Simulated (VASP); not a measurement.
# Al3InAs4 (P-4m2) in VASP: notebook

The runs below take Al3InAs4 through single point, relaxation of cell and atoms, with PBE.

Everything below comes from runs of VASP 6.6.1. Logs are shortened: lines on timing, memory, paths and dates and some standing lists are left out, and cuts for length are marked.

**1. The cell of the first run**

The structure is tetragonal, space group P-4m2 (No. 115). The conventional cell has a = 4.087 Å, b = 4.087 Å, c = 11.571 Å, α = 90.00°, β = 90.00°, γ = 90.00°. Within 3.2 Å of Al (site symmetry 2mm) lie 4 As at 2.46 to 2.47 Å. Al (site symmetry -4m2) has 4 As at 2.47 Å within 3.3 Å. As (site symmetry 2mm) has 4 Al at 2.47 Å within 3.3 Å. As (site symmetry 2mm) has 2 Al at 2.46 Å and 2 In at 2.61 Å within 3.2 Å. In (site symmetry -4m2) has 4 As at 2.61 Å within 3.4 Å.

**2. Single point, PBE**

INCAR

```
SYSTEM = Al3InAs4
PREC     = Accurate       ! precision mode
ENCUT    = 520            ! plane-wave cutoff, eV
EDIFF    = 1E-6           ! SCF threshold, eV
ISMEAR   = -1             ! smearing method
SIGMA    = 0.02           ! smearing width, eV
LREAL    = .FALSE.        ! projectors in reciprocal space
LASPH    = .TRUE.         ! aspherical terms in the spheres
NELM     = 100            ! most SCF steps
ALGO     = Normal         ! electronic algorithm
ISIF     = 2              ! what is computed and relaxed
LWAVE    = .FALSE.        ! write WAVECAR
LCHARG   = .FALSE.        ! write CHGCAR
GGA      = PE             ! functional
NBANDS   = 31             ! bands
```

KPOINTS

```
Automatic mesh
0
G
  6 6 2
  0 0 0
```

POSCAR

```
Al3InAs4
1.0
    4.0869934567      0.0000000000      0.0000000000
    0.0000000000      4.0869934567      0.0000000000
    0.0000000000      0.0000000000     11.5714564988
Al As In
3 4 1
Direct
    0.0000000000      0.0000000000      0.7588553666
    0.5000000000      0.5000000000      0.0000000000
    0.0000000000      0.0000000000      0.2411446334
    0.0000000000      0.5000000000      0.8794593920
    0.5000000000      0.0000000000      0.1205406080
    0.0000000000      0.5000000000      0.3596158853
    0.5000000000      0.0000000000      0.6403841147
    0.5000000000      0.5000000000      0.5000000000
```

Potentials or basis: VASP PAW PBE potentials, release 64 (Al, As, In_d).

Run with:

```bash
> cat potpaw_PBE.64/Al/POTCAR potpaw_PBE.64/As/POTCAR potpaw_PBE.64/In_d/POTCAR > POTCAR
> mpirun -np 1 vasp_std > vasp.out
```

OUTCAR:

```text
SYSTEM = Al3InAs4
   PREC = Accurate
   ENCUT = 520
   EDIFF = 1E-6
   ISMEAR = -1
   LREAL = .FALSE.
   LASPH = .TRUE.
   NELM = 100
   ISIF = 2
   GGA = PE

 ion  position               nearest neighbor table
   1  0.000  0.000  0.759-   7 2.46   7 2.46   4 2.47   4 2.47
   2  0.500  0.500  0.000-   4 2.47   5 2.47   5 2.47   4 2.47
   3  0.000  0.000  0.241-   6 2.46   6 2.46   5 2.47   5 2.47
   4  0.000  0.500  0.879-   2 2.47   2 2.47   1 2.47   1 2.47
   5  0.500  0.000  0.121-   2 2.47   2 2.47   3 2.47   3 2.47
   6  0.000  0.500  0.360-   3 2.46   3 2.46   8 2.61   8 2.61
   7  0.500  0.000  0.640-   1 2.46   1 2.46   8 2.61   8 2.61
   8  0.500  0.500  0.500-   6 2.61   7 2.61   7 2.61   6 2.61

  LATTYP: Found a simple tetragonal cell.
 ALAT       =     4.0869934567
 C/A-ratio  =     2.8312882370

  Lattice vectors:

 A1 = (   4.0869934567,   0.0000000000,   0.0000000000)
 A2 = (   0.0000000000,   4.0869934567,   0.0000000000)
 A3 = (   0.0000000000,   0.0000000000,  11.5714564988)

Analysis of symmetry for initial positions (statically):
=====================================================================
 Subroutine PRICEL returns:
 Original cell was already a primitive cell.

 Routine SETGRP: Setting up the symmetry group for a
 simple tetragonal supercell.

 Subroutine GETGRP returns: Found  8 space group operations
 (whereof  8 operations were pure point group operations)
 out of a pool of 16 trial point group operations.

The static configuration has the point symmetry D_2d.

Analysis of symmetry for dynamics (positions and initial velocities):
=====================================================================
 Subroutine PRICEL returns:
 Original cell was already a primitive cell.

 Routine SETGRP: Setting up the symmetry group for a
 simple tetragonal supercell.

 Subroutine GETGRP returns: Found  8 space group operations
 (whereof  8 operations were pure point group operations)
 out of a pool of 16 trial point group operations.

The dynamic configuration has the point symmetry D_2d.

 Subroutine INISYM returns: Found  8 space group operations
 (whereof  8 operations are pure point group operations),
 and found     1 'primitive' translations

----------------------------------------------------------------------------------------

                                     Primitive cell

  volume of cell :     193.2840

  direct lattice vectors                    reciprocal lattice vectors
     4.086993457  0.000000000  0.000000000     0.244678640  0.000000000  0.000000000
     0.000000000  4.086993457  0.000000000     0.000000000  0.244678640  0.000000000
     0.000000000  0.000000000 11.571456499     0.000000000  0.000000000  0.086419545

  length of vectors
     4.086993457  4.086993457 11.571456499     0.244678640  0.244678640  0.086419545

  position of ions in fractional coordinates (direct lattice)
     0.000000000  0.000000000  0.758855367
     0.500000000  0.500000000  0.000000000
     0.000000000  0.000000000  0.241144633
     0.000000000  0.500000000  0.879459392
     0.500000000  0.000000000  0.120540608
     0.000000000  0.500000000  0.359615885
     0.500000000  0.000000000  0.640384115
     0.500000000  0.500000000  0.500000000

  ion indices of the primitive-cell ions
   primitive index   ion index
                 1           1
                 2           2
                 3           3
                 4           4
                 5           5
                 6           6
                 7           7
                 8           8

----------------------------------------------------------------------------------------

 KPOINTS: Automatic mesh

Automatic generation of k-mesh.
 Grid dimensions read from file:
 generate k-points for:    6    6    2

 Generating k-lattice:

  Cartesian coordinates                     Fractional coordinates (reciprocal lattice)
     0.040779773  0.000000000  0.000000000     0.166666667  0.000000000  0.000000000
     0.000000000  0.040779773  0.000000000     0.000000000  0.166666667  0.000000000
     0.000000000  0.000000000  0.043209772     0.000000000  0.000000000  0.500000000

  Length of vectors
     0.040779773  0.040779773  0.043209772

  Shift w.r.t. Gamma in fractional coordinates (k-lattice)
     0.000000000  0.000000000  0.000000000

 Subroutine IBZKPT returns following result:
 ===========================================

 Found     20 irreducible k-points:

 Following reciprocal coordinates:
            Coordinates               Weight
  0.000000  0.000000  0.000000      1.000000
  0.166667  0.000000  0.000000      4.000000
  0.333333  0.000000  0.000000      4.000000
  0.500000  0.000000  0.000000      2.000000
  0.166667  0.166667  0.000000      4.000000
  0.333333  0.166667  0.000000      8.000000
[... 12 lines left out ...]
  0.500000  0.333333  0.500000      4.000000
  0.500000  0.500000  0.500000      1.000000
   k-points           NKPTS =     20   k-points in BZ     NKDIM =     20   number of bands    NBANDS=     31
   number of dos      NEDOS =    301   number of ions     NIONS =      8
   total plane-waves  NPLWV =  81000
   dimension x,y,z NGX =    30 NGY =   30 NGZ =   90
   dimension x,y,z NGXF=    60 NGYF=   60 NGZF=  180
   ions per type =               3   4   1
   NGX,Y,Z   is equivalent  to a cutoff of  12.20, 12.20, 12.93 a.u.
   NGXF,Y,Z  is equivalent  to a cutoff of  24.41, 24.41, 25.86 a.u.
 SYSTEM =  Al3InAs4
   PREC   = accura    normal or accurate (medium, high low for compatibility)
   ISTART =      0    job   : 0-new  1-cont  2-samecut
   ICHARG =      2    charge: 1-file 2-atom 10-const
   ISPIN  =      1    spin polarized calculation?
   LNONCOLLINEAR =      F non collinear calculations
   LSORBIT =      F    spin-orbit coupling
   LASPH  =      T    aspherical Exc in radial PAW
   ENCUT  =  520.0 eV  38.22 Ry    6.18 a.u.   7.60  7.60 21.52*2*pi/ulx,y,z
   NELM   =    100;   NELMIN=  2; NELMDL= -5     # of ELM steps
   EDIFF  = 0.1E-05   stopping-criterion for ELM
   LREAL  =      F    real-space projection
   EDIFFG = 0.1E-04   stopping-criterion for IOM
   NSW    =      0    number of steps for IOM
   IBRION =     -1    ionic relax: 0-MD 1-quasi-New 2-CG
   NFREE  =      0    steps in history (QN), initial steepest desc. (CG)
   ISIF   =      2    stress and relaxation
   ISYM   =      2    0-nonsym 1-usesym 2-fastsym
   POTIM  = 0.5000    time-step for ionic-motion
   TEBEG  =    0.0;   TEEND  =   0.0 temperature during run
   PSTRESS=    0.0 pullay stress
   NELECT =      42.0000    total number of electrons
   NUPDOWN=      -1.0000    fix difference up-down
   EMIN   =  10.00;   EMAX   =-10.00  energy-range for DOS
   EFERMI =   0.00;   METHOD = LEGACY
   ISMEAR =    -1;   SIGMA  =   0.02  broadening in eV -4-tet -1-fermi 0-gaus
   EFERMI_NEDOS =   21; number of points for ismear=-14 and -15
   IALGO  =     38    algorithm
   IMIX   =      4    mixing-type and parameters
     AMIX     =   0.40;   BMIX     =  1.00
     AMIX_MAG =   1.60;   BMIX_MAG =  1.00
  volume/ion in A,a.u.               =      24.16       163.04
  Fermi-wavevector in a.u.,A,eV,Ry     =   0.984221  1.859908 13.179841  0.968691
  Thomas-Fermi vector in A             =   2.115438
   LORBIT       =      0    0 simple, 1 ext, 2 COOP (PROOUT), +10 PAW based schemes
   GGA     = PE    functional components
   LHFCALC =     F    Hartree Fock is set to
   AEXX    =    0.0000 exact exchange contribution
   IVDW    =     0    specifies the selected vdW correction
   LEPSILON=     F    determine dielectric tensor
   LRPA    =     F    only Hartree local field effects (RPA)
 non-spin polarized calculation
  energy-cutoff  :      520.00
  volume of cell :      193.28
 maximum number of plane-waves:      5232
   NGX = 15   NGY = 15   NGZ = 43

 number of electron      41.9999990 magnetization

 Free energy of the ion-electron system (eV)
  ---------------------------------------------------
  ext. energy  EPLUGINS =         0.00000000
  ---------------------------------------------------
  free energy    TOTEN  =       -35.72681195 eV

  energy without entropy =      -35.72681195  energy(sigma->0) =      -35.72681195

 E-fermi :   4.4530     XC(G=0):  -9.0237

 val. band max:        4.0431496855   @ k =   0.0000   0.0000   0.0000
 cond. band min:       5.2829696591   @ k =   0.0000   0.0000   0.0000
 fundamental gap:      1.2398199736
 Fermi energy:         4.4529603656

 k-point     1 :       0.0000    0.0000    0.0000
  band No.  band energies     occupation
      1     -10.2257      2.00000
      2     -10.0673      2.00000
      3     -10.0673      2.00000
      4      -9.9997      2.00000
      5      -9.9861      2.00000
      6      -7.8220      2.00000
[... 23 lines left out ...]
     30       8.1621      0.00000
     31       8.1955      0.00000

 k-point     2 :       0.1667    0.0000    0.0000
  band No.  band energies     occupation
      1     -10.2140      2.00000
      2     -10.0905      2.00000
      3     -10.0663      2.00000
      4      -9.9949      2.00000
      5      -9.9913      2.00000
      6      -7.6422      2.00000
[... 23 lines left out ...]
     30       8.3361      0.00000
     31       8.9167      0.00000

 k-point     3 :       0.3333    0.0000    0.0000
  band No.  band energies     occupation
      1     -10.1991      2.00000
      2     -10.1274      2.00000
      3     -10.0642      2.00000
      4     -10.0018      2.00000
      5      -9.9839      2.00000
      6      -7.1521      2.00000
[... 567 lines left out ...]
     30      10.6474      0.00000
     31      10.6956      0.00000

 k-point    20 :       0.5000    0.5000    0.5000
  band No.  band energies     occupation
      1     -10.1860      2.00000
      2     -10.1860      2.00000
      3     -10.0346      2.00000
      4     -10.0207      2.00000
      5      -9.9660      2.00000
      6      -5.9899      2.00000
[... 23 lines left out ...]
     30      11.6049      0.00000
     31      11.6049      0.00000

------------------------ aborting loop because EDIFF is reached ----------------------------------------

  FORCE on cell =-STRESS in cart. coord.  units (eV):
  Direction    XX          YY          ZZ          XY          YZ          ZX
  --------------------------------------------------------------------------------------
  -------------------------------------------------------------------------------------
  Total        2.5041055      2.5041055      2.4655497      0.0000000      0.0000000     -0.0000000
  in kB       20.7571294     20.7571294     20.4375310      0.0000000      0.0000000     -0.0000000
  external PRESSURE =      20.6505966 kB  Pullay stress =       0.0000000 kB

 VOLUME and BASIS-vectors are now :
 -----------------------------------------------------------------------------
  energy-cutoff  :      520.00
  volume of cell :      193.28
      direct lattice vectors                 reciprocal lattice vectors
     4.086993457  0.000000000  0.000000000     0.244678640  0.000000000  0.000000000
     0.000000000  4.086993457  0.000000000     0.000000000  0.244678640  0.000000000
     0.000000000  0.000000000 11.571456499     0.000000000  0.000000000  0.086419545

 POSITION                                       TOTAL-FORCE (eV/Angst)
 -----------------------------------------------------------------------------------
      0.00000      0.00000      8.78106         0.000000     -0.000000      0.009891
      2.04350      2.04350      0.00000         0.000000     -0.000000      0.000000
      0.00000      0.00000      2.79039         0.000000     -0.000000     -0.009891
      0.00000      2.04350     10.17663        -0.000000     -0.000000     -0.002051
      2.04350      0.00000      1.39483         0.000000     -0.000000      0.002051
      0.00000      2.04350      4.16128         0.000000     -0.000000     -0.045379
      2.04350      0.00000      7.41018         0.000000     -0.000000      0.045379
      2.04350      2.04350      5.78573         0.000000      0.000000      0.000000
 -----------------------------------------------------------------------------------
    total drift:                                0.000000      0.000000      0.000000

  FREE ENERGIE OF THE ION-ELECTRON SYSTEM (eV)
  ---------------------------------------------------
  free  energy   TOTEN  =       -35.7268119528 eV

  energy  without entropy=      -35.7268119528  energy(sigma->0) =      -35.72681195
```

It took 1.7 min on 1 thread of Intel Xeon Platinum 8488C (Sapphire Rapids), shared host; peak memory 0.33 GiB.

What came out:

```yaml
Free_energy: -35.7268 eV
Pressure: 2.1 GPa
Largest_force: 0.045 eV/Å
Band_gap_on_the_k_mesh: 1.24 eV
```

Forces on the atoms (eV/Å):
```
Al   0.000  0.000  0.010
Al   0.000  0.000  0.000
Al   0.000  0.000 -0.010
As   0.000  0.000 -0.002
As   0.000  0.000  0.002
As   0.000  0.000 -0.045
As   0.000  0.000  0.045
In   0.000  0.000  0.000
```

Levels at points of the mesh, in eV from the valence-band top:
```
           k point  band 18  band 19  band 20  band 21  band 22  band 23  band 24  band 25
(0.00, 0.00, 0.00)    -1.25    -0.17     0.00     0.00     1.24     1.43     2.05     2.34
(0.50, 0.00, 0.00)    -1.13    -0.95    -0.89    -0.42     1.57     1.79     2.93     3.22
(0.50, 0.50, 0.00)    -2.33    -2.23    -2.23    -2.15     1.42     1.42     1.81     2.47
(0.00, 0.00, 0.50)    -0.73    -0.73    -0.34    -0.34     1.48     1.84     2.30     2.59
(0.50, 0.00, 0.50)    -1.18    -1.17    -1.14    -0.43     2.52     2.52     2.62     2.64
(0.50, 0.50, 0.50)    -2.63    -2.58    -2.54    -2.54     2.38     2.38     2.52     2.52
```

Caveat: spin-orbit coupling is left out, which moves the levels of the heavy elements.

**3. Single point, PBE**

This run uses another cell than the first one, of 24.87 Å³/atom.

INCAR

```
SYSTEM = Al3InAs4
PREC = Accurate
ENCUT = 520
EDIFF = 1E-6
ISMEAR = -1
SIGMA = 0.02
LREAL = .False.
LASPH = .True.
NELM = 80
ALGO = Normal
ISIF = 2
LWAVE = .False.
LCHARG = .False.
GGA = PE
NBANDS = 31
```

KPOINTS

```
Automatic mesh
0
Gamma
  6 6 2
  0 0 0
```

POSCAR

```
Al3InAs4
1.0
    4.1273242373      0.0000000000      0.0000000000
    0.0000000000      4.1273242373      0.0000000000
    0.0000000000      0.0000000000     11.6791398568
Al As In
3 4 1
Direct
    0.0000000000      0.0000000000      0.7591844052
    0.5000000000      0.5000000000      0.0000000000
    0.0000000000      0.0000000000      0.2408155948
    0.0000000000      0.5000000000      0.8796182389
    0.5000000000      0.0000000000      0.1203817611
    0.0000000000      0.5000000000      0.3592133764
    0.5000000000      0.0000000000      0.6407866236
    0.5000000000      0.5000000000      0.5000000000
```

Potentials or basis: VASP PAW PBE potentials, release 64 (Al, As, In_d).

Run with:

```bash
> cat potpaw_PBE.64/Al/POTCAR potpaw_PBE.64/As/POTCAR potpaw_PBE.64/In_d/POTCAR > POTCAR
> mpirun -np 1 vasp_std > vasp.out
```

It took 1.8 min on 1 thread of Intel Xeon Platinum 8488C (Sapphire Rapids), shared host; peak memory 0.35 GiB.

The run converged. Its results:

```yaml
Free_energy: -35.7652 eV
Pressure: 0.1 GPa
Largest_force: 0.004 eV/Å
Band_gap_on_the_k_mesh: 1.04 eV
```

Forces in eV/Å, atoms in the order of the input:
```
Al   0.000  0.000 -0.001
Al   0.000  0.000  0.000
Al   0.000  0.000  0.001
As   0.000  0.000  0.000
As   0.000  0.000  0.000
As   0.000  0.000  0.004
As   0.000  0.000 -0.004
In   0.000  0.000  0.000
```

Levels at points of the mesh, in eV from the valence-band top:
| k point | band 18 | band 19 | band 20 | band 21 | band 22 | band 23 | band 24 | band 25 |
| --- | --- | --- | --- | --- | --- | --- | --- | --- |
| (0.00, 0.00, 0.00) | -1.21 | -0.17 | 0.00 | 0.00 | 1.04 | 1.47 | 2.04 | 2.34 |
| (0.50, 0.00, 0.00) | -1.10 | -0.92 | -0.86 | -0.40 | 1.47 | 1.69 | 2.87 | 3.14 |
| (0.50, 0.50, 0.00) | -2.26 | -2.16 | -2.16 | -2.07 | 1.47 | 1.47 | 1.80 | 2.47 |
| (0.00, 0.00, 0.50) | -0.71 | -0.71 | -0.32 | -0.32 | 1.51 | 1.85 | 2.27 | 2.43 |
| (0.50, 0.00, 0.50) | -1.15 | -1.15 | -1.11 | -0.40 | 2.41 | 2.42 | 2.53 | 2.54 |
| (0.50, 0.50, 0.50) | -2.53 | -2.49 | -2.44 | -2.44 | 2.40 | 2.40 | 2.53 | 2.53 |

Caveat: spin-orbit coupling is left out, which moves the levels of the heavy elements. A k mesh can miss the band edges.

(Part 1 of 2 ends here.)
